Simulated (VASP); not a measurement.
# Ta2N in VASP: single point with PBE+D3(BJ)

Aim: the single point of Ta2N with PBE+D3(BJ).

All numbers are computed with VASP 6.6.1; they aren't measurements. Logs are shortened: lines on timing, memory, paths and dates and some standing lists are left out, and cuts for length are marked.

## 1. The cell of the first run

The cell holds a slab with vacuum, 6 atoms: a = 3.071 Å, b = 3.071 Å, c = 22.214 Å, α = 90.00°, β = 90.00°, γ = 120.00°.

## 2. Single point, PBE+D3(BJ) (layers slid over each other)

INCAR

```
SYSTEM = Ta2N
  ALGO = Normal
  DIPOL = 0.5 0.5 0.394
  EDIFF = 1E-6
  ENCUT = 520
  GGA = PE
  GGA_COMPAT = .FALSE.
  IDIPOL = 3
  ISIF = 2
  ISMEAR = 0
  IVDW = 12
  LASPH = .TRUE.
  LCHARG = .FALSE.
  LDIPOL = .TRUE.
  LREAL = .FALSE.
  LWAVE = .FALSE.
  NBANDS = 36
  NELM = 120
  NELMDL = -8
  PREC = Accurate
  SIGMA = 0.1
```

KPOINTS

```
k-points
0
G
  12 12 1
  0 0 0
```

POSCAR

```
Ta2N
1.0
    3.0708587578      0.0000000000      0.0000000000
   -1.5354293789      2.6594416957      0.0000000000
    0.0000000000      0.0000000000     22.2140393041
Ta N
4 2
Direct
    0.3333333333      0.6666666667      0.3086795498
    0.6666666667      0.3333333333      0.2025745943
    0.5000000000      1.3333333333      0.5858474961
    0.8333333333      1.0000000000      0.4797425406
    0.0000000000      0.0000000000      0.2556270721
    0.1666666667      0.6666666667      0.5327950183
```

Potentials or basis: VASP PAW PBE potentials, release 64 (Ta_pv, N).

Command:

```sh
$ cat potpaw_PBE.64/Ta_pv/POTCAR potpaw_PBE.64/N/POTCAR > POTCAR
$ mpirun -np 1 vasp_std > vasp.out
```

OUTCAR:

```text
SYSTEM = Ta2N
   EDIFF = 1E-6
   ENCUT = 520
   GGA = PE
   ISIF = 2
   ISMEAR = 0
   IVDW = 12
   LASPH = .TRUE.
   LREAL = .FALSE.
   NELM = 120
   NELMDL = -8
   PREC = Accurate
 IVDW          = 12

 ion  position               nearest neighbor table
   1  0.333  0.667  0.309-   5 2.13   5 2.13   5 2.13   2 2.95   2 2.95   2 2.95
   2  0.667  0.333  0.203-   5 2.13   5 2.13   5 2.13   1 2.95   1 2.95   1 2.95
   3  0.500  0.333  0.586-   6 2.13   6 2.13   6 2.13   4 2.95   4 2.95   4 2.95
   4  0.833  0.000  0.480-   6 2.13   6 2.13   6 2.13   3 2.95   3 2.95   3 2.95
   5  0.000  0.000  0.256-   1 2.13   1 2.13   1 2.13   2 2.13   2 2.13   2 2.13
   6  0.167  0.667  0.533-   4 2.13   4 2.13   4 2.13   3 2.13   3 2.13   3 2.13

  LATTYP: Found a hexagonal cell.
 ALAT       =     3.0708587578
 C/A-ratio  =     7.2338199364

  Lattice vectors:

 A1 = (   3.0708587578,   0.0000000000,   0.0000000000)
 A2 = (  -1.5354293789,   2.6594416957,   0.0000000000)
 A3 = (   0.0000000000,   0.0000000000,  22.2140393041)

Analysis of symmetry for initial positions (statically):
=====================================================================
 Subroutine PRICEL returns:
 Original cell was already a primitive cell.

 Routine SETGRP: Setting up the symmetry group for a
 hexagonal supercell.

 Subroutine GETGRP returns: Found  2 space group operations
 (whereof  1 operations were pure point group operations)
 out of a pool of 24 trial point group operations.

The static configuration has the point symmetry C_1 .
 The point group associated with its full space group is S_2 .

Analysis of symmetry for dynamics (positions and initial velocities):
=====================================================================
 Subroutine PRICEL returns:
 Original cell was already a primitive cell.

 Routine SETGRP: Setting up the symmetry group for a
 hexagonal supercell.

 Subroutine GETGRP returns: Found  2 space group operations
 (whereof  1 operations were pure point group operations)
 out of a pool of 24 trial point group operations.

The dynamic configuration has the point symmetry C_1 .
 The point group associated with its full space group is S_2 .

 Subroutine INISYM returns: Found  2 space group operations
 (whereof  1 operations are pure point group operations),
 and found     1 'primitive' translations

----------------------------------------------------------------------------------------

                                     Primitive cell

  volume of cell :     181.4169

  direct lattice vectors                    reciprocal lattice vectors
     3.070858758  0.000000000  0.000000000     0.325641809  0.188009386  0.000000000
    -1.535429379  2.659441696  0.000000000     0.000000000  0.376018772  0.000000000
     0.000000000  0.000000000 22.214039304     0.000000000  0.000000000  0.045016577

  length of vectors
     3.070858758  3.070858758 22.214039304     0.376018772  0.376018772  0.045016577

  position of ions in fractional coordinates (direct lattice)
     0.333333333  0.666666667  0.308679550
     0.666666667  0.333333333  0.202574594
     0.500000000  0.333333333  0.585847496
     0.833333333  0.000000000  0.479742541
     0.000000000  0.000000000  0.255627072
     0.166666667  0.666666667  0.532795018

  ion indices of the primitive-cell ions
   primitive index   ion index
                 1           1
                 2           2
                 3           3
                 4           4
                 5           5
                 6           6

----------------------------------------------------------------------------------------

 KPOINTS: k-points

Automatic generation of k-mesh.
 Grid dimensions read from file:
 generate k-points for:   12   12    1

 Generating k-lattice:

  Cartesian coordinates                     Fractional coordinates (reciprocal lattice)
     0.027136817  0.015667449  0.000000000     0.083333333 -0.000000000  0.000000000
     0.000000000  0.031334898  0.000000000     0.000000000  0.083333333  0.000000000
     0.000000000  0.000000000  0.045016577     0.000000000  0.000000000  1.000000000

  Length of vectors
     0.031334898  0.031334898  0.045016577

  Shift w.r.t. Gamma in fractional coordinates (k-lattice)
     0.000000000  0.000000000  0.000000000

 Subroutine IBZKPT returns following result:
 ===========================================

 Found     74 irreducible k-points:

 Following reciprocal coordinates:
            Coordinates               Weight
  0.000000  0.000000  0.000000      1.000000
  0.083333  0.000000  0.000000      2.000000
  0.000000  0.083333  0.000000      2.000000
 -0.083333  0.083333  0.000000      2.000000
  0.166667 -0.000000  0.000000      2.000000
  0.000000  0.166667  0.000000      2.000000
[... 16 lines left out ...]
  0.166667  0.083333  0.000000      2.000000
 -0.083333  0.250000  0.000000      2.000000
 [... further k-points ...]
   k-points           NKPTS =     74   k-points in BZ     NKDIM =     74   number of bands    NBANDS=     36
   number of dos      NEDOS =    301   number of ions     NIONS =      6
   total plane-waves  NPLWV =  96768
   dimension x,y,z NGX =    24 NGY =   24 NGZ =  168
   dimension x,y,z NGXF=    48 NGYF=   48 NGZF=  336
   ions per type =               4   2
   NGX,Y,Z   is equivalent  to a cutoff of  12.99, 12.99, 12.57 a.u.
   NGXF,Y,Z  is equivalent  to a cutoff of  25.99, 25.99, 25.15 a.u.
 SYSTEM =  Ta2N
   PREC   = accura    normal or accurate (medium, high low for compatibility)
   ISTART =      0    job   : 0-new  1-cont  2-samecut
   ICHARG =      2    charge: 1-file 2-atom 10-const
   ISPIN  =      1    spin polarized calculation?
   LNONCOLLINEAR =      F non collinear calculations
   LSORBIT =      F    spin-orbit coupling
   LASPH  =      T    aspherical Exc in radial PAW
   ENCUT  =  520.0 eV  38.22 Ry    6.18 a.u.   5.71  5.71 41.30*2*pi/ulx,y,z
   NELM   =    120;   NELMIN=  2; NELMDL= -8     # of ELM steps
   EDIFF  = 0.1E-05   stopping-criterion for ELM
   LREAL  =      F    real-space projection
   EDIFFG = 0.1E-04   stopping-criterion for IOM
   NSW    =      0    number of steps for IOM
[... 5 lines left out ...]
   TEBEG  =    0.0;   TEEND  =   0.0 temperature during run
   PSTRESS=    0.0 pullay stress
   NELECT =      54.0000    total number of electrons
   NUPDOWN=      -1.0000    fix difference up-down
   EMIN   =  10.00;   EMAX   =-10.00  energy-range for DOS
   EFERMI =   0.00;   METHOD = LEGACY
   ISMEAR =     0;   SIGMA  =   0.10  broadening in eV -4-tet -1-fermi 0-gaus
   EFERMI_NEDOS =   21; number of points for ismear=-14 and -15
   IALGO  =     38    algorithm
   IMIX   =      4    mixing-type and parameters
     AMIX     =   0.40;   BMIX     =  1.00
     AMIX_MAG =   1.60;   BMIX_MAG =  1.00
  volume/ion in A,a.u.               =      30.24       204.04
  Fermi-wavevector in a.u.,A,eV,Ry     =   1.093067  2.065597 16.256181  1.194796
  Thomas-Fermi vector in A             =   2.229345
   LORBIT       =      0    0 simple, 1 ext, 2 COOP (PROOUT), +10 PAW based schemes
   GGA     = PE    functional components
   LHFCALC =     F    Hartree Fock is set to
   AEXX    =    0.0000 exact exchange contribution
   IVDW    =    12    specifies the selected vdW correction
   LEPSILON=     F    determine dielectric tensor
   LRPA    =     F    only Hartree local field effects (RPA)
 non-spin polarized calculation
 Gauss-broadening in eV      SIGMA  =   0.10
  energy-cutoff  :      520.00
  volume of cell :      181.42
 maximum number of plane-waves:      4916
   NGX = 11   NGY = 11   NGZ = 83

 dipolmoment           0.000000      0.000000      0.000016 electrons x Angstroem

 number of electron      53.9999997 magnetization

 dipolmoment           0.000000      0.000000     -0.000003 electrons x Angstroem

 Free energy of the ion-electron system (eV)
  ---------------------------------------------------
  ext. energy  EPLUGINS =         0.00000000
  ---------------------------------------------------
  free energy    TOTEN  =       -63.30343890 eV

  energy without entropy =      -63.28089285  energy(sigma->0) =      -63.29216588

 E-fermi :   0.7655     XC(G=0):  -6.9144

 val. band max:        0.7633609527   @ k =  -0.4167  -0.2500   0.0000
 cond. band min:       0.7663180484   @ k =   0.1667  -0.0000   0.0000
 fundamental gap:      0.0029570958
 Fermi energy:         0.7655163046

 k-point     1 :       0.0000    0.0000    0.0000
  band No.  band energies     occupation
      1     -34.9791      2.00000
      2     -34.9737      2.00000
      3     -34.2808      2.00000
      4     -34.2741      2.00000
      5     -34.0997      2.00000
      6     -34.0997      2.00000
[... 28 lines left out ...]
     35       2.2059      0.00000
     36       2.2109      0.00000

 k-point     2 :       0.0833    0.0000    0.0000
  band No.  band energies     occupation
      1     -34.9664      2.00000
      2     -34.9613      2.00000
      3     -34.2930      2.00000
      4     -34.2865      2.00000
      5     -34.1331      2.00000
      6     -34.1327      2.00000
[... 28 lines left out ...]
     35       2.6774      0.00000
     36       2.8207      0.00000

 k-point     3 :       0.0000    0.0833    0.0000
  band No.  band energies     occupation
      1     -34.9664      2.00000
      2     -34.9613      2.00000
      3     -34.2932      2.00000
      4     -34.2868      2.00000
      5     -34.1331      2.00000
      6     -34.1327      2.00000
[... 28 lines left out ...]
     35       2.6699      0.00000
     36       2.8217      0.00000
[... 742 lines left out ...]
 k-point    23 :       0.1667    0.0833    0.0000
  band No.  band energies     occupation
      1     -34.9052      2.00000
      2     -34.9022      2.00000
      3     -34.4293      2.00000
      4     -34.4255      2.00000
      5     -34.2849      2.00000
      6     -34.2841      2.00000
[... 28 lines left out ...]
     35       3.1299      0.00000
     36       3.3802      0.00000

 k-point    24 :      -0.0833    0.2500    0.0000
  band No.  band energies     occupation
      1     -34.9058      2.00000
      2     -34.9022      2.00000
      3     -34.4316      2.00000
      4     -34.4281      2.00000
      5     -34.2871      2.00000
      6     -34.2864      2.00000
[... 28 lines left out ...]
     35       3.1574      0.00000
     36       3.4018      0.00000

 [... further k-points ...]

------------------------ aborting loop because EDIFF is reached ----------------------------------------

 vacuum level on the upper side and lower side of the slab       (xc-potential included)        -0.200        -0.199

 Edisp (eV)   -2.09150

 E8    (eV) :    -1.0409

  FORCE on cell =-STRESS in cart. coord.  units (eV):
  Direction    XX          YY          ZZ          XY          YZ          ZX
  --------------------------------------------------------------------------------------
  -------------------------------------------------------------------------------------
  Total      -0.04320     0.24282    -4.14184     0.24882     0.28172     0.02524
  in kB      -0.38149     2.14442   -36.57853     2.19741     2.48796     0.22287
  external pressure =      -11.61 kB  Pullay stress =        0.00 kB

 VOLUME and BASIS-vectors are now :
 -----------------------------------------------------------------------------
  energy-cutoff  :      520.00
  volume of cell :      181.42
      direct lattice vectors                 reciprocal lattice vectors
     3.070858758  0.000000000  0.000000000     0.325641809  0.188009386  0.000000000
    -1.535429379  2.659441696  0.000000000     0.000000000  0.376018772  0.000000000
     0.000000000  0.000000000 22.214039304     0.000000000  0.000000000  0.045016577

 POSITION                                       TOTAL-FORCE (eV/Angst)
 -----------------------------------------------------------------------------------
     -0.00000      1.77296      6.85702        -0.061037     -0.054917      1.387463
      1.53543      0.88648      4.50000         0.005738      0.007146     -0.206127
      1.02362      0.88648     13.01404        -0.005738     -0.007146      0.206127
      2.55905      0.00000     10.65702         0.061037      0.054917     -1.387463
      0.00000      0.00000      5.67851         0.025789     -0.021778      0.087098
     -0.51181      1.77296     11.83553        -0.025789      0.021778     -0.087098
 -----------------------------------------------------------------------------------
    total drift:                                0.000000      0.000000     -0.000169

  FREE ENERGIE OF THE ION-ELECTRON SYSTEM (eV)
  ---------------------------------------------------
  free  energy   TOTEN  =       -65.3949408786 eV

  energy  without entropy=      -65.3723948327  energy(sigma->0) =      -65.38366786

 vacuum level on the upper side and lower side of the slab         5.419         5.422
```

Run time: 21 min. Hardware: 1 thread of Oxide Virtual Turin-like, shared host; peak memory 0.52 GiB.

What came out:

* Free energy: -65.3949 eV
* Largest force: 1.390 eV/Å
* Band gap on the k mesh: zero (bands 27 and 28 overlap by 1.73 eV)
* Dispersion energy per atom: -0.349 eV

Forces in eV/Å, atoms in the order of the input:
```
Ta  -0.061 -0.055  1.387
Ta   0.006  0.007 -0.206
Ta  -0.006 -0.007  0.206
Ta   0.061  0.055 -1.387
N    0.026 -0.022  0.087
N   -0.026  0.022 -0.087
```

Levels at points of the mesh, in eV from the Fermi level:
```csv
k point,band 24,band 25,band 26,band 27,band 28,band 29,band 30,band 31
"(0.00, 0.00, 0.00)",-0.95,-0.93,-0.64,-0.63,-0.62,-0.62,0.85,1.32
"(0.50, 0.00, 0.00)",-0.56,-0.23,-0.22,1.10,1.14,1.70,1.82,2.21
"(0.00, 0.50, 0.00)",-0.32,-0.24,-0.14,1.00,1.14,1.47,1.83,2.01
"(0.50, 0.50, 0.00)",-0.26,-0.24,0.22,0.70,1.13,1.30,1.83,1.96
```

Caveat: the cell differs from its parent crystal (layers slid over each other); spin-orbit coupling is left out, which moves the levels of the heavy elements.
